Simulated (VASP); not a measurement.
# AlNi2 (Cmcm) in VASP: single point with PBE

Aim: the single point of AlNi2 with PBE.

Program: VASP 6.6.1. These are calculated values, not measurements. Logs are shortened: lines on timing, memory, paths and dates and some standing lists are left out, and cuts for length are marked.

## Step 1: The cell of the first run

The structure is orthorhombic, space group Cmcm (No. 63). Conventional cell: a = 7.357 Å, b = 4.248 Å, c = 4.571 Å, α = 90.00°, β = 90.00°, γ = 90.00°. Within 3.2 Å of Al (site symmetry m2m) lie 10 Ni at 2.45 to 2.69 Å and 2 Al at 2.69 Å. Within 3.2 Å of Ni (site symmetry m) lie 5 Al at 2.45 to 2.69 Å and 7 Ni at 2.45 to 2.69 Å.

## Step 2: Single point, PBE, collinear spin, antiferromagnetic start

Contents of INCAR:

```
SYSTEM = AlNi2
PREC = Accurate
ENCUT = 520
EDIFF = 1E-7
ISMEAR = 0
SIGMA = 0.1
LREAL = .False.
LASPH = .True.
NELM = 150
ALGO = Fast
ISIF = 2
LWAVE = .False.
LCHARG = .False.
ISPIN = 2
MAGMOM = 0 0 2 -2 2 -2
LORBIT = 11
LMAXMIX = 4
GGA = PE
NBANDS = 36
```

Contents of KPOINTS:

```
regular mesh
0
Gamma
  6 6 4
  0 0 0
```

Contents of POSCAR:

```
AlNi2
1.0
    3.6786683700     -2.1238801700      0.0000000000
    3.6786683700      2.1238801700      0.0000000000
    0.0000000000      0.0000000000      4.5713530500
Al Ni
2 4
Direct
    0.6666666700      0.3333333300      0.7500000000
    0.3333333300      0.6666666700      0.2500000000
    0.0000000000      0.6666666700      0.7500000000
    0.3333333300      0.0000000000      0.7500000000
    0.6666666700      0.0000000000      0.2500000000
    0.0000000000      0.3333333300      0.2500000000
```

Potentials or basis: VASP PAW PBE potentials, release 64 (Al, Ni).

Started as:

```bash
$ cat potpaw_PBE.64/Al/POTCAR potpaw_PBE.64/Ni/POTCAR > POTCAR
$ mpirun -np 1 vasp_std > vasp.out
```

OUTCAR:

```text
SYSTEM = AlNi2
   PREC = Accurate
   ENCUT = 520
   EDIFF = 1E-7
   ISMEAR = 0
   LREAL = .False.
   LASPH = .True.
   NELM = 150
   ISIF = 2
   ISPIN = 2
   LORBIT = 11
   GGA = PE

 ion  position               nearest neighbor table
   1  0.667  0.333  0.750-   4 2.45   3 2.45   4 2.45   3 2.45   3 2.45   4 2.45   5 2.69   6 2.69
                             5 2.69   6 2.69   2 2.69   2 2.69
   2  0.333  0.667  0.250-   6 2.45   5 2.45   5 2.45   6 2.45   5 2.45   6 2.45   3 2.69   4 2.69
                             3 2.69   4 2.69   1 2.69   1 2.69
   3  0.000  0.667  0.750-   1 2.45   4 2.45   1 2.45   4 2.45   4 2.45   1 2.45   5 2.69   5 2.69
                             2 2.69   2 2.69   6 2.69   6 2.69
   4  0.333  0.000  0.750-   1 2.45   3 2.45   3 2.45   1 2.45   3 2.45   1 2.45   6 2.69   6 2.69
                             2 2.69   2 2.69   5 2.69   5 2.69
   5  0.667  0.000  0.250-   2 2.45   6 2.45   2 2.45   6 2.45   6 2.45   2 2.45   3 2.69   3 2.69
                             1 2.69   1 2.69   4 2.69   4 2.69
   6  0.000  0.333  0.250-   2 2.45   5 2.45   5 2.45   5 2.45   2 2.45   2 2.45   4 2.69   4 2.69
                             1 2.69   1 2.69   3 2.69   3 2.69

  LATTYP: Found a hexagonal cell.
 ALAT       =     4.2477603455
 C/A-ratio  =     1.0761796048

  Lattice vectors:

 A1 = (  -3.6786683700,  -2.1238801700,   0.0000000000)
 A2 = (   3.6786683700,  -2.1238801700,   0.0000000000)
 A3 = (   0.0000000000,   0.0000000000,   4.5713530500)

Analysis of symmetry for initial positions (statically):
=====================================================================
 Subroutine PRICEL returns:
 Original cell was already a primitive cell.

 Routine SETGRP: Setting up the symmetry group for a
 hexagonal supercell.

 Subroutine GETGRP returns: Found  8 space group operations
 (whereof  4 operations were pure point group operations)
 out of a pool of 24 trial point group operations.

The static configuration has the point symmetry C_2h.
 The point group associated with its full space group is D_2h.

Analysis of symmetry for dynamics (positions and initial velocities):
=====================================================================
 Subroutine PRICEL returns:
 Original cell was already a primitive cell.

 Routine SETGRP: Setting up the symmetry group for a
 hexagonal supercell.

 Subroutine GETGRP returns: Found  8 space group operations
 (whereof  4 operations were pure point group operations)
 out of a pool of 24 trial point group operations.

The dynamic configuration has the point symmetry C_2h.
 The point group associated with its full space group is D_2h.

Analysis of structural, dynamic, and magnetic symmetry:
=====================================================================
 Subroutine PRICEL returns:
 Original cell was already a primitive cell.

 Routine SETGRP: Setting up the symmetry group for a
 hexagonal supercell.

 Subroutine GETGRP returns: Found  8 space group operations
 (whereof  4 operations were pure point group operations)
 out of a pool of 24 trial point group operations.

The overall configuration has the point symmetry C_2h.
 The point group associated with its full space group is D_2h.

 Subroutine INISYM returns: Found  8 space group operations
 (whereof  4 operations are pure point group operations),
 and found     1 'primitive' translations

----------------------------------------------------------------------------------------

                                     Primitive cell

  volume of cell :      71.4324

  direct lattice vectors                    reciprocal lattice vectors
     3.678668370 -2.123880170  0.000000000     0.135918748 -0.235418178  0.000000000
     3.678668370  2.123880170  0.000000000     0.135918748  0.235418178  0.000000000
     0.000000000  0.000000000  4.571353050     0.000000000  0.000000000  0.218753614

  length of vectors
     4.247760346  4.247760346  4.571353050     0.271837497  0.271837497  0.218753614

[... 50 lines left out ...]
  0.500000  0.000000  0.000000      2.000000
[... 16 lines left out ...]
  0.500000  0.166667  0.250000      8.000000
  0.333333  0.500000  0.250000      8.000000
 [... further k-points ...]
   k-points           NKPTS =     39   k-points in BZ     NKDIM =     39   number of bands    NBANDS=     36
   number of dos      NEDOS =    301   number of ions     NIONS =      6
   total plane-waves  NPLWV =  36864
   dimension x,y,z NGX =    32 NGY =   32 NGZ =   36
   dimension x,y,z NGXF=    64 NGYF=   64 NGZF=   72
   ions per type =               2   4
   NGX,Y,Z   is equivalent  to a cutoff of  12.52, 12.52, 13.09 a.u.
   NGXF,Y,Z  is equivalent  to a cutoff of  25.05, 25.05, 26.18 a.u.
 SYSTEM =  AlNi2
   PREC   = accura    normal or accurate (medium, high low for compatibility)
   ISTART =      0    job   : 0-new  1-cont  2-samecut
   ICHARG =      2    charge: 1-file 2-atom 10-const
   ISPIN  =      2    spin polarized calculation?
   LNONCOLLINEAR =      F non collinear calculations
   LSORBIT =      F    spin-orbit coupling
   LASPH  =      T    aspherical Exc in radial PAW
   ENCUT  =  520.0 eV  38.22 Ry    6.18 a.u.   7.90  7.90  8.50*2*pi/ulx,y,z
   NELM   =    150;   NELMIN=  2; NELMDL= -5     # of ELM steps
   EDIFF  = 0.1E-06   stopping-criterion for ELM
   LREAL  =      F    real-space projection
   EDIFFG = 0.1E-05   stopping-criterion for IOM
   NSW    =      0    number of steps for IOM
   IBRION =     -1    ionic relax: 0-MD 1-quasi-New 2-CG
   NFREE  =      0    steps in history (QN), initial steepest desc. (CG)
   ISIF   =      2    stress and relaxation
   ISYM   =      2    0-nonsym 1-usesym 2-fastsym
   POTIM  = 0.5000    time-step for ionic-motion
   TEBEG  =    0.0;   TEEND  =   0.0 temperature during run
   PSTRESS=    0.0 pullay stress
   NELECT =      46.0000    total number of electrons
   NUPDOWN=      -1.0000    fix difference up-down
   EMIN   =  10.00;   EMAX   =-10.00  energy-range for DOS
   EFERMI =   0.00;   METHOD = LEGACY
   ISMEAR =     0;   SIGMA  =   0.10  broadening in eV -4-tet -1-fermi 0-gaus
   EFERMI_NEDOS =   21; number of points for ismear=-14 and -15
   IALGO  =     68    algorithm
   IMIX   =      4    mixing-type and parameters
     AMIX     =   0.40;   BMIX     =  1.00
     AMIX_MAG =   1.60;   BMIX_MAG =  1.00
  volume/ion in A,a.u.               =      11.91        80.34
  Fermi-wavevector in a.u.,A,eV,Ry     =   1.413716  2.671537 27.192524  1.998594
  Thomas-Fermi vector in A             =   2.535333
   LORBIT       =     11    0 simple, 1 ext, 2 COOP (PROOUT), +10 PAW based schemes
   GGA     = PE    functional components
   LHFCALC =     F    Hartree Fock is set to
   AEXX    =    0.0000 exact exchange contribution
   IVDW    =     0    specifies the selected vdW correction
   LEPSILON=     F    determine dielectric tensor
   LRPA    =     F    only Hartree local field effects (RPA)
 spin polarized calculation
 RMM-DIIS sequential band-by-band and
 Gauss-broadening in eV      SIGMA  =   0.10
  energy-cutoff  :      520.00
  volume of cell :       71.43
 maximum number of plane-waves:      1950
   NGX = 15   NGY = 15   NGZ = 17

 number of electron      46.0000011 magnetization      -0.0000000

 number of electron      46.0000011 magnetization       0.0000000

 Free energy of the ion-electron system (eV)
  ---------------------------------------------------
  ext. energy  EPLUGINS =         0.00000000
  ---------------------------------------------------
  free energy    TOTEN  =       -31.50962393 eV

  energy without entropy =      -31.47994733  energy(sigma->0) =      -31.49478563

 E-fermi :   9.1959     XC(G=0): -12.2702

 val. band max:        9.1944588714   @ k =   0.5000   0.5000   0.0000
 cond. band min:       9.2071311782   @ k =   0.3333   0.3333   0.5000
 fundamental gap:      0.0126723068
 Fermi energy:         9.1958607836

 spin component 1

 k-point     1 :       0.0000    0.0000    0.0000
  band No.  band energies     occupation
      1      -0.9317      1.00000
      2       4.1589      1.00000
      3       5.6126      1.00000
      4       5.6413      1.00000
      5       5.8700      1.00000
      6       6.1858      1.00000
[... 901 lines left out ...]
     34      19.5587      0.00000
     35      21.1998      0.00000

 [... further k-points ...]

 spin component 2

 k-point     1 :       0.0000    0.0000    0.0000
  band No.  band energies     occupation
      1      -0.9317      1.00000
      2       4.1589      1.00000
      3       5.6126      1.00000
      4       5.6413      1.00000
      5       5.8700      1.00000
      6       6.1858      1.00000
[... 901 lines left out ...]
     34      19.5587      0.00000
     35      21.1998      0.00000

 [... further k-points ...]

 [bands above 35 left out]

------------------------ aborting loop because EDIFF is reached ----------------------------------------

  FORCE on cell =-STRESS in cart. coord.  units (eV):
  Direction    XX          YY          ZZ          XY          YZ          ZX
  --------------------------------------------------------------------------------------
  -------------------------------------------------------------------------------------
  Total        3.7694406      4.0467541     -6.7607029      0.0000000      0.0000000      0.0000000
  in kB       84.5458073     90.7657485   -151.6376425      0.0000000      0.0000000      0.0000000
  external PRESSURE =       7.8913044 kB  Pullay stress =       0.0000000 kB

 VOLUME and BASIS-vectors are now :
 -----------------------------------------------------------------------------
  energy-cutoff  :      520.00
  volume of cell :       71.43
      direct lattice vectors                 reciprocal lattice vectors
     3.678668370 -2.123880170  0.000000000     0.135918748 -0.235418178  0.000000000
     3.678668370  2.123880170  0.000000000     0.135918748  0.235418178  0.000000000
     0.000000000  0.000000000  4.571353050     0.000000000  0.000000000  0.218753614

 POSITION                                       TOTAL-FORCE (eV/Angst)
 -----------------------------------------------------------------------------------
      3.67867     -0.70796      3.42851        -0.000000     -0.709800      0.000000
      3.67867      0.70796      1.14284        -0.000000      0.709800     -0.000000
      2.45245      1.41592      3.42851        -0.097682      0.035083     -0.000000
      1.22622     -0.70796      3.42851         0.097682      0.035083     -0.000000
      2.45245     -1.41592      1.14284        -0.097682     -0.035083     -0.000000
      1.22622      0.70796      1.14284         0.097682     -0.035083     -0.000000
 -----------------------------------------------------------------------------------
    total drift:                                0.000000     -0.000000     -0.000000

  FREE ENERGIE OF THE ION-ELECTRON SYSTEM (eV)
  ---------------------------------------------------
  free  energy   TOTEN  =       -31.5096239336 eV

  energy  without entropy=      -31.4799473276  energy(sigma->0) =      -31.49478563

 total charge

# of ion       s       p       d       tot
------------------------------------------
    1        0.404   0.408   0.000   0.813
    2        0.404   0.408   0.000   0.813
    3        0.476   0.476   8.419   9.371
    4        0.476   0.476   8.419   9.371
    5        0.476   0.476   8.419   9.371
    6        0.476   0.476   8.419   9.371
--------------------------------------------------
tot          2.713   2.722  33.676  39.111

 magnetization (x)

# of ion       s       p       d       tot
------------------------------------------
    1        0.000   0.000   0.000   0.000
    2        0.000   0.000   0.000   0.000
    3       -0.000  -0.000   0.000  -0.000
    4        0.000   0.000  -0.000   0.000
    5       -0.000  -0.000   0.000  -0.000
    6        0.000   0.000  -0.000   0.000
--------------------------------------------------
tot          0.000   0.000   0.000   0.000
```

Wall time 6.3 min (1 thread of Oxide Virtual Turin-like, shared host); peak memory 0.27 GiB.

What came out:

```yaml
Free_energy: -31.5096 eV
Pressure: 0.8 GPa
Largest_force: 0.710 eV/Å
Band_gap_on_the_k_mesh: zero (filled and empty bands overlap)
Net_moment: 0.00 μB per cell
Valence_electrons_inside_the_program's_atomic_spheres: Al 0.81; Ni 9.37
```

Forces in eV/Å, atoms in the order of the input:
```
Al   0.000 -0.710  0.000
Al   0.000  0.710  0.000
Ni  -0.098  0.035  0.000
Ni   0.098  0.035  0.000
Ni  -0.098 -0.035  0.000
Ni   0.098 -0.035  0.000
```

Levels at points of the mesh, in eV from the Fermi level:
Spin up:
```
           k point  band 19  band 20  band 21  band 22  band 23  band 24  band 25  band 26  band 27  band 28
(0.00, 0.00, 0.00)    -0.80    -0.70    -0.67    -0.44     1.66     2.15     2.59     2.63     3.07     4.02
(0.50, 0.00, 0.00)    -0.86    -0.59    -0.56    -0.53    -0.45     1.10     1.93     2.06     2.11     2.97
(0.50, 0.50, 0.00)    -0.87    -0.56    -0.39    -0.29     0.00     0.02     1.57     2.01     2.12     3.46
(0.00, 0.00, 0.50)    -1.07    -1.07    -0.28    -0.28     3.06     3.06     3.61     3.61     4.17     4.17
(0.50, 0.00, 0.50)    -0.68    -0.68    -0.46    -0.46    -0.27    -0.27    -0.05    -0.05     4.07     4.07
(0.50, 0.50, 0.50)    -0.76    -0.76    -0.56    -0.56    -0.33    -0.33     0.13     0.13     4.01     4.01
```
Spin down:
| k point | band 19 | band 20 | band 21 | band 22 | band 23 | band 24 | band 25 | band 26 | band 27 | band 28 |
| --- | --- | --- | --- | --- | --- | --- | --- | --- | --- | --- |
| (0.00, 0.00, 0.00) | -0.80 | -0.70 | -0.67 | -0.44 | 1.66 | 2.15 | 2.59 | 2.63 | 3.07 | 4.02 |
| (0.50, 0.00, 0.00) | -0.86 | -0.59 | -0.56 | -0.53 | -0.45 | 1.10 | 1.93 | 2.06 | 2.11 | 2.97 |
| (0.50, 0.50, 0.00) | -0.87 | -0.56 | -0.39 | -0.29 | 0.00 | 0.02 | 1.57 | 2.01 | 2.12 | 3.46 |
| (0.00, 0.00, 0.50) | -1.07 | -1.07 | -0.28 | -0.28 | 3.06 | 3.06 | 3.61 | 3.61 | 4.17 | 4.17 |
| (0.50, 0.00, 0.50) | -0.68 | -0.68 | -0.46 | -0.46 | -0.27 | -0.27 | -0.05 | -0.05 | 4.07 | 4.07 |
| (0.50, 0.50, 0.50) | -0.76 | -0.76 | -0.56 | -0.56 | -0.33 | -0.33 | 0.13 | 0.13 | 4.01 | 4.01 |

Caveat: the starting moments collapsed, and a magnetic state may lie lower.
